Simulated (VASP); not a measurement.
# CClH3 in VASP: notebook

The runs below take CClH3 through single point, with revPBE+D3(BJ), PBE, PBE+D3(BJ).

Everything below comes from runs of VASP 6.6.1. Logs are shortened: lines on timing, memory, paths and dates and some standing lists are left out, and cuts for length are marked.

## (1) The cell of the first run

The cell holds a molecule in a box, 5 atoms: a = 12.767 Å, b = 13.267 Å, c = 13.767 Å, α = 90.00°, β = 90.00°, γ = 90.00°.

## (2) Single point, revPBE+D3(BJ)

INCAR reads:

```
SYSTEM = H3CCl
ALGO = Normal ; EDIFF = 1E-6
ENCUT = 520 ; GGA = RE
GGA_COMPAT = .False. ; ISIF = 2
ISMEAR = 0 ; IVDW = 12
LASPH = .True. ; LCHARG = .False.
LREAL = .False. ; LWAVE = .False.
NBANDS = 15 ; NELM = 120
NELMDL = -8 ; PREC = Accurate
SIGMA = 0.005
```

KPOINTS reads:

```
k-points
0
Gamma
  1 1 1
  0 0 0
```

POSCAR reads:

```
H3CCl
1.0
   12.7670747303      0.0000000000      0.0000000000
    0.0000000000     13.2670747303      0.0000000000
    0.0000000000      0.0000000000     13.7670747303
C Cl H
1 1 3
Direct
    0.4997062000      0.5144820300      0.4958349800
    0.5376077000      0.3998786100      0.5547683200
    0.5573829700      0.5725611400      0.5133681500
    0.4222247800      0.5361908900      0.5224470100
    0.4974747500      0.5011174100      0.4174960600
```

Potentials or basis: VASP PAW PBE potentials, release 64 (C, Cl, H).

Launch:

```sh
> cat potpaw_PBE.64/C/POTCAR potpaw_PBE.64/Cl/POTCAR potpaw_PBE.64/H/POTCAR > POTCAR
> mpirun -np 1 vasp_gam > vasp.out
```

OUTCAR:

```text
SYSTEM = H3CCl
   EDIFF = 1E-6
   ENCUT = 520
   GGA = RE
   ISIF = 2
   ISMEAR = 0
   IVDW = 12
   LASPH = .True.
   LREAL = .False.
   NELM = 120
   NELMDL = -8
   PREC = Accurate
 IVDW          = 12

 ion  position               nearest neighbor table
   1  0.500  0.514  0.496-   3 1.09   5 1.09   4 1.09   2 1.79
   2  0.538  0.400  0.555-   1 1.79
   3  0.557  0.573  0.513-   1 1.09
   4  0.422  0.536  0.522-   1 1.09
   5  0.497  0.501  0.417-   1 1.09

  LATTYP: Found a simple orthorhombic cell.
 ALAT       =    12.7670747303
 B/A-ratio  =     1.0391632391
 C/A-ratio  =     1.0783264782

  Lattice vectors:

 A1 = (  12.7670747303,   0.0000000000,   0.0000000000)
 A2 = (   0.0000000000,  13.2670747303,   0.0000000000)
 A3 = (   0.0000000000,   0.0000000000,  13.7670747303)

Analysis of symmetry for initial positions (statically):
=====================================================================
 Subroutine PRICEL returns:
 Original cell was already a primitive cell.

 Routine SETGRP: Setting up the symmetry group for a
 simple orthorhombic supercell.

 Subroutine GETGRP returns: Found  1 space group operations
 (whereof  1 operations were pure point group operations)
 out of a pool of  8 trial point group operations.

The static configuration has the point symmetry C_1 .

Analysis of symmetry for dynamics (positions and initial velocities):
=====================================================================
 Subroutine PRICEL returns:
 Original cell was already a primitive cell.

 Routine SETGRP: Setting up the symmetry group for a
 simple orthorhombic supercell.

 Subroutine GETGRP returns: Found  1 space group operations
 (whereof  1 operations were pure point group operations)
 out of a pool of  8 trial point group operations.

The dynamic configuration has the point symmetry C_1 .

 Subroutine INISYM returns: Found  1 space group operations
 (whereof  1 operations are pure point group operations),
 and found     1 'primitive' translations

----------------------------------------------------------------------------------------

                                     Primitive cell

  volume of cell :    2331.8910

  direct lattice vectors                    reciprocal lattice vectors
    12.767074730  0.000000000  0.000000000     0.078326478  0.000000000  0.000000000
     0.000000000 13.267074730  0.000000000     0.000000000  0.075374566  0.000000000
     0.000000000  0.000000000 13.767074730     0.000000000  0.000000000  0.072637072

  length of vectors
    12.767074730 13.267074730 13.767074730     0.078326478  0.075374566  0.072637072

  position of ions in fractional coordinates (direct lattice)
     0.499706200  0.514482030  0.495834980
     0.537607700  0.399878610  0.554768320
     0.557382970  0.572561140  0.513368150
     0.422224780  0.536190890  0.522447010
     0.497474750  0.501117410  0.417496060

  ion indices of the primitive-cell ions
   primitive index   ion index
                 1           1
                 2           2
                 3           3
                 4           4
                 5           5

----------------------------------------------------------------------------------------

 KPOINTS: k-points

Automatic generation of k-mesh.
 Grid dimensions read from file:
 generate k-points for:    1    1    1

 Generating k-lattice:

  Cartesian coordinates                     Fractional coordinates (reciprocal lattice)
     0.078326478  0.000000000  0.000000000     1.000000000  0.000000000  0.000000000
     0.000000000  0.075374566  0.000000000     0.000000000  1.000000000  0.000000000
     0.000000000  0.000000000  0.072637072     0.000000000  0.000000000  1.000000000

  Length of vectors
     0.078326478  0.075374566  0.072637072

  Shift w.r.t. Gamma in fractional coordinates (k-lattice)
     0.000000000  0.000000000  0.000000000

 Subroutine IBZKPT returns following result:
 ===========================================

 Found      1 irreducible k-points:

 Following reciprocal coordinates:
            Coordinates               Weight
  0.000000  0.000000  0.000000      1.000000
   k-points           NKPTS =      1   k-points in BZ     NKDIM =      1   number of bands    NBANDS=     15
   number of dos      NEDOS =    301   number of ions     NIONS =      5
   total plane-waves  NPLWV = ******
   dimension x,y,z NGX =    96 NGY =  100 NGZ =  108
   dimension x,y,z NGXF=   192 NGYF=  200 NGZF=  216
   ions per type =               1   1   3
   NGX,Y,Z   is equivalent  to a cutoff of  12.50, 12.53, 13.04 a.u.
   NGXF,Y,Z  is equivalent  to a cutoff of  25.00, 25.06, 26.08 a.u.
 SYSTEM =  H3CCl
   PREC   = accura    normal or accurate (medium, high low for compatibility)
   ISTART =      0    job   : 0-new  1-cont  2-samecut
   ICHARG =      2    charge: 1-file 2-atom 10-const
   ISPIN  =      1    spin polarized calculation?
   LNONCOLLINEAR =      F non collinear calculations
   LSORBIT =      F    spin-orbit coupling
   LASPH  =      T    aspherical Exc in radial PAW
   ENCUT  =  520.0 eV  38.22 Ry    6.18 a.u.  23.74 24.67 25.60*2*pi/ulx,y,z
   NELM   =    120;   NELMIN=  2; NELMDL= -8     # of ELM steps
   EDIFF  = 0.1E-05   stopping-criterion for ELM
   LREAL  =      F    real-space projection
   EDIFFG = 0.1E-04   stopping-criterion for IOM
   NSW    =      0    number of steps for IOM
   IBRION =     -1    ionic relax: 0-MD 1-quasi-New 2-CG
   NFREE  =      0    steps in history (QN), initial steepest desc. (CG)
   ISIF   =      2    stress and relaxation
   ISYM   =      2    0-nonsym 1-usesym 2-fastsym
   POTIM  = 0.5000    time-step for ionic-motion
   TEBEG  =    0.0;   TEEND  =   0.0 temperature during run
   PSTRESS=    0.0 pullay stress
   NELECT =      14.0000    total number of electrons
   NUPDOWN=      -1.0000    fix difference up-down
   EMIN   =  10.00;   EMAX   =-10.00  energy-range for DOS
   EFERMI =   0.00;   METHOD = LEGACY
   ISMEAR =     0;   SIGMA  =   0.01  broadening in eV -4-tet -1-fermi 0-gaus
   EFERMI_NEDOS =   21; number of points for ismear=-14 and -15
   IALGO  =     38    algorithm
   IMIX   =      4    mixing-type and parameters
     AMIX     =   0.40;   BMIX     =  1.00
     AMIX_MAG =   1.60;   BMIX_MAG =  1.00
  volume/ion in A,a.u.               =     466.38      3147.28
  Fermi-wavevector in a.u.,A,eV,Ry     =   0.297542  0.562273  1.204540  0.088531
  Thomas-Fermi vector in A             =   1.163129
   LORBIT       =      0    0 simple, 1 ext, 2 COOP (PROOUT), +10 PAW based schemes
   GGA     = RE    functional components
   LHFCALC =     F    Hartree Fock is set to
   AEXX    =    0.0000 exact exchange contribution
   IVDW    =    12    specifies the selected vdW correction
   LEPSILON=     F    determine dielectric tensor
   LRPA    =     F    only Hartree local field effects (RPA)
 non-spin polarized calculation
 Gauss-broadening in eV      SIGMA  =   0.01
  energy-cutoff  :      520.00
  volume of cell :     2331.89
 maximum number of plane-waves:     31421
 NGX is ok and might be reduce to    96

 number of electron      14.0000000 magnetization

 Free energy of the ion-electron system (eV)
  ---------------------------------------------------
  ext. energy  EPLUGINS =         0.00000000
  ---------------------------------------------------
  free energy    TOTEN  =       -22.25679999 eV

  energy without entropy =      -22.25679999  energy(sigma->0) =      -22.25679999

 E-fermi :  -6.8875     XC(G=0):  -0.4789

 val. band max:       -6.9185143566   @ k =   0.0000   0.0000   0.0000
 cond. band min:      -0.7371890433   @ k =   0.0000   0.0000   0.0000
 fundamental gap:      6.1813253133
 Fermi energy:        -6.8874872523

 k-point     1 :       0.0000    0.0000    0.0000
  band No.  band energies     occupation
      1     -21.1170      2.00000
      2     -16.6240      2.00000
      3     -10.8073      2.00000
      4     -10.8048      2.00000
      5     -10.0924      2.00000
      6      -6.9190      2.00000
      7      -6.9185      2.00000
      8      -0.7372      0.00000
      9      -0.3444      0.00000
     10       0.4204      0.00000
     11       0.4399      0.00000
     12       0.4849      0.00000
     13       0.7208      0.00000
     14       0.7733      0.00000
     15       0.8252      0.00000

------------------------ aborting loop because EDIFF is reached ----------------------------------------

 Edisp (eV)   -0.16357

 E8    (eV) :    -0.0980

  FORCE on cell =-STRESS in cart. coord.  units (eV):
  Direction    XX          YY          ZZ          XY          YZ          ZX
  --------------------------------------------------------------------------------------
  -------------------------------------------------------------------------------------
  Total       0.01129     0.03643     0.01151    -0.00069    -0.01426     0.01041
  in kB       0.00776     0.02503     0.00791    -0.00047    -0.00980     0.00715
  external pressure =        0.01 kB  Pullay stress =        0.00 kB

 VOLUME and BASIS-vectors are now :
 -----------------------------------------------------------------------------
  energy-cutoff  :      520.00
  volume of cell :     2331.89
      direct lattice vectors                 reciprocal lattice vectors
    12.767074730  0.000000000  0.000000000     0.078326478  0.000000000  0.000000000
     0.000000000 13.267074730  0.000000000     0.000000000  0.075374566  0.000000000
     0.000000000  0.000000000 13.767074730     0.000000000  0.000000000  0.072637072

 POSITION                                       TOTAL-FORCE (eV/Angst)
 -----------------------------------------------------------------------------------
      6.37979      6.82567      6.82620        -0.011474     -0.026882      0.004997
      6.86368      5.30522      7.63754         0.013610     -0.040007      0.021960
      7.11615      7.59621      7.06758         0.039890      0.050126      0.011035
      5.39058      7.11368      7.19257        -0.038551      0.017478      0.010226
      6.35130      6.64836      5.74770        -0.003475     -0.000714     -0.048218
 -----------------------------------------------------------------------------------
    total drift:                                0.000266      0.000189      0.000223

  FREE ENERGIE OF THE ION-ELECTRON SYSTEM (eV)
  ---------------------------------------------------
  free  energy   TOTEN  =       -22.4203653009 eV

  energy  without entropy=      -22.4203653009  energy(sigma->0) =      -22.42036530
```

It used 190 s of CPU time on 1 thread of Intel Xeon 8481C (shared host).

Results:

```yaml
Free_energy: -22.4204 eV
Largest_force: 0.065 eV/Å
Gap_between_the_frontier_levels: 6.18 eV
Dispersion_energy_per_atom: -0.033 eV
```

Forces on the atoms (eV/Å):
```
C   -0.011 -0.027  0.005
Cl   0.014 -0.040  0.022
H    0.040  0.050  0.011
H   -0.039  0.017  0.010
H   -0.003 -0.001 -0.048
```

Levels at points of the mesh, in eV from the valence-band top:
| k point | band 3 | band 4 | band 5 | band 6 | band 7 | band 8 | band 9 | band 10 | band 11 | band 12 |
| --- | --- | --- | --- | --- | --- | --- | --- | --- | --- | --- |
| (0.00, 0.00, 0.00) | -3.89 | -3.89 | -3.17 | 0.00 | 0.00 | 6.18 | 6.57 | 7.34 | 7.36 | 7.40 |

Caveat: the PAW data sets were made with another functional, which shifts forces and pressure a little.

## (3) Single point, PBE

INCAR reads:

```
PREC     = Accurate       # precision mode
ENCUT    = 520            # plane-wave cutoff, eV
EDIFF    = 1E-6           # SCF threshold, eV
ISMEAR   = 0              # smearing method
SIGMA    = 0.005          # smearing width, eV
LREAL    = False          # projectors in reciprocal space
LASPH    = True           # aspherical terms in the spheres
NELM     = 120            # most SCF steps
ALGO     = Normal         # electronic algorithm
ISIF     = 2              # what is computed and relaxed
LWAVE    = False          # write WAVECAR
LCHARG   = True           # write CHGCAR
GGA      = PE             # functional
LELF     = True           # ELF
LVHAR    = True         
NBANDS   = 15             # bands
GGA_COMPAT= False        
NELMDL   = -8
```

KPOINTS reads:

```
Automatic mesh
0
Gamma
  1 1 1
```

POSCAR is that of step 2.

Potentials or basis: VASP PAW PBE potentials, release 64 (C, Cl, H).

Launch:

```sh
> cat potpaw_PBE.64/C/POTCAR potpaw_PBE.64/Cl/POTCAR potpaw_PBE.64/H/POTCAR > POTCAR
> mpirun -np 1 vasp_gam > vasp.out
```

Wall time 4.3 min (1 thread of Intel Xeon (Emerald Rapids), shared host); peak memory 1.7 GiB.

Results (log left out):

```yaml
Free_energy: -22.4269 eV
Largest_force: 0.119 eV/Å
Gap_between_the_frontier_levels: 6.22 eV
```

Forces on the atoms (eV/Å):
```
C    0.014 -0.108  0.048
Cl  -0.022  0.071 -0.037
H    0.023  0.029  0.007
H   -0.014  0.008  0.003
H   -0.002  0.000 -0.021
```

Levels at points of the mesh, in eV from the valence-band top:
```
           k point  band 5  band 6  band 7  band 8  band 9  band 10
(0.00, 0.00, 0.00)   -3.19    0.00    0.00    6.22    6.63     7.39
```

## (4) Single point, PBE+D3(BJ)

INCAR reads:

```
ALGO = Normal ; EDIFF = 1E-6
ENCUT = 520 ; GGA = PE
GGA_COMPAT = False ; ISIF = 2
ISMEAR = 0 ; IVDW = 12
LASPH = True ; LCHARG = False
LREAL = False ; LWAVE = False
NBANDS = 15 ; NELM = 120
NELMDL = -8 ; PREC = Accurate
SIGMA = 0.005
```

KPOINTS reads:

```
k-points
0
Gamma
  1 1 1
```

POSCAR is that of step 3.

Launch:

```sh
> cat potpaw_PBE.64/C/POTCAR potpaw_PBE.64/Cl/POTCAR potpaw_PBE.64/H/POTCAR > POTCAR
> mpirun -np 1 vasp_gam > vasp.out
```

It took 2 min on 1 thread of Intel Xeon 8481C, shared host; peak memory 1.7 GiB.

Results (log left out):

* Free energy: -22.4867 eV
* Largest force: 0.120 eV/Å
* Gap between the frontier levels: 6.22 eV
* Dispersion energy per atom: -0.012 eV

Forces in eV/Å, atoms in the order of the input:
```
C    0.014 -0.108  0.048
Cl  -0.023  0.075 -0.040
H    0.023  0.027  0.007
H   -0.013  0.006  0.003
H   -0.001  0.000 -0.020
```

Levels at points of the mesh, in eV from the valence-band top:
```tsv
k point	band 4	band 5	band 6	band 7	band 8	band 9	band 10	band 11
(0.00, 0.00, 0.00)	-3.88	-3.19	0.00	0.00	6.22	6.63	7.39	7.46
```

## (5) Summary

```tsv
level	gap on the mesh (eV)	largest force (eV/Å)
revPBE+D3(BJ)	6.18	0.07
PBE	6.22	0.12
PBE+D3(BJ)	6.22	0.12
```

Alike in all rows: task single point; potentials or basis VASP PAW PBE potentials, release 64 (C, Cl, H); no spin polarisation; cell as given; k mesh 1 × 1 × 1; cutoff (eV) 520; smearing gaussian 0.005 eV.

On the cell as given the gap runs from 6.18 eV (revPBE+D3(BJ)) to 6.22 eV (PBE).

Caveats: the PAW data sets were made with another functional, which shifts forces and pressure a little (at least some runs).

Total energies depend on the potentials used, so only differences within one code and one set of settings carry meaning.
